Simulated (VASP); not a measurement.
# MoP3: relaxation of cell and atoms with PBE

MoP3:

```
Mo P
1.0
     0.00000    3.01303    3.01303
     3.01303    0.00000    3.01303
     3.01303    3.01303    0.00000
Mo P
1 3
Cartesian
  0.0000 0.0000 0.0000
  3.0130 3.0130 3.0130
  1.5065 1.5065 1.5065
  4.5195 4.5195 4.5195
```

```yaml
Program: VASP 6.6.1
Task: relaxation of cell and atoms
Functional: PBE
Potentials_or_basis: VASP PAW PBE potentials, release 64 (Mo_sv, P)
Cutoff: 500 eV
k_mesh: 6 × 6 × 6
Occupations: gaussian, width 0.1 eV
Spin: no spin polarisation
Dipole_correction: no
Further_INCAR_settings: ALGO = Normal; EDIFF = 1e-07; IBRION = 2; EDIFFG = -0.04; NSW = 90; ISIF = 3
```

The relaxed volume is 13.86 Å³/atom, the relaxed cell is a = 4.280 Å, b = 4.280 Å, c = 4.280 Å, α = 60.00°, β = 60.00°, γ = 60.00° and the space group after relaxing (to 0.1 Å) is Fm-3m (No. 225). The energy gained by relaxing is 1.3 meV/atom. The ionic steps are 3, the pressure after relaxing is 0.0 GPa and the band gap on the k mesh is zero (an odd number of electrons rules out a gap without spin polarisation).

Step by step:
| step | energy change (eV) | largest force (eV/Å) | pressure (GPa) | volume (Å³) |
| --- | --- | --- | --- | --- |
| 1 | 0.0000 | 0.0000 | 2.23 | 54.71 |
| 2 | 0.0002 | 0.0000 | -2.17 | 56.23 |
| 3 | -0.0051 | 0.0000 | 0.00 | 55.45 |

Final structure:
```
Mo P
1.0
     0.00000    3.02663    3.02663
     3.02663    0.00000    3.02663
     3.02663    3.02663    0.00000
Mo P
1 3
Direct
  0.00000 0.00000 0.00000
  0.50000 0.50000 0.50000
  0.25000 0.25000 0.25000
  0.75000 0.75000 0.75000
```

Levels at points of the mesh, in eV from the Fermi level:
```
           k point  band 12  band 13  band 14  band 15  band 16  band 17  band 18
(0.00, 0.00, 0.00)    -3.45    -3.45    -1.64    -1.64     1.65     1.65     1.65
(0.50, 0.00, 0.00)    -2.70    -1.59    -1.59     1.45     2.03     2.26     2.26
(0.50, 0.50, 0.00)    -1.76    -0.45     0.54     1.73     2.27     2.70     3.32
```

It took 47 s on 1 thread of Intel Xeon 8481C, on a shared host, peak memory 0.18 GiB.

Caveat: an odd number of electrons without spin polarisation forces a metal; a magnetic or distorted state may lie lower.
